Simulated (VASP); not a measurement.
Input of a VASP 6.6.1 run:

Contents of INCAR:

```
SYSTEM = Al2Cl
  ALGO = Normal
  EDIFF = 1E-6
  ENCUT = 500
  GGA = PE
  GGA_COMPAT = .False.
  ISIF = 2
  ISMEAR = 0
  LASPH = .True.
  LCHARG = .True.
  LELF = .True.
  LREAL = .False.
  LVHAR = .True.
  LWAVE = .False.
  NBANDS = 14
  NELM = 120
  PREC = Accurate
  SIGMA = 0.1
```

File KPOINTS:

```
k-points
0
Gamma
  6 6 6
  0 0 0
```

File POSCAR:

```
Al2Cl
1.0
    0.0000000000      3.4594934088      3.4594934088
    3.4594934088      0.0000000000      3.4594934088
    3.4594934088      3.4594934088      0.0000000000
Al Cl
2 1
Direct
    0.2500000000      0.2500000000      0.2500000000
    0.7500000000      0.7500000000      0.7500000000
    0.0000000000      0.0000000000      0.0000000000
```

Potentials or basis: VASP PAW PBE potentials, release 64 (Al, Cl).

Launch:

```sh
$ cat potpaw_PBE.64/Al/POTCAR potpaw_PBE.64/Cl/POTCAR > POTCAR
$ mpirun -np 1 vasp_std > vasp.out
```

**Question.** Estimate the band gap on the k mesh.

**Answer.** Zero (an odd number of electrons rules out a gap without spin polarisation).

**Question.** What does it give for the pressure?

**Answer.** 0.2 GPa.

Caveat: an odd number of electrons without spin polarisation forces a metal; a magnetic or distorted state may lie lower.

Run time: the PBE single point behind this (3 atoms in its input) took 33 s of wall time on one MPI rank of AMD EPYC 7R43 (Zen 3). The host was shared, so the time is rough.
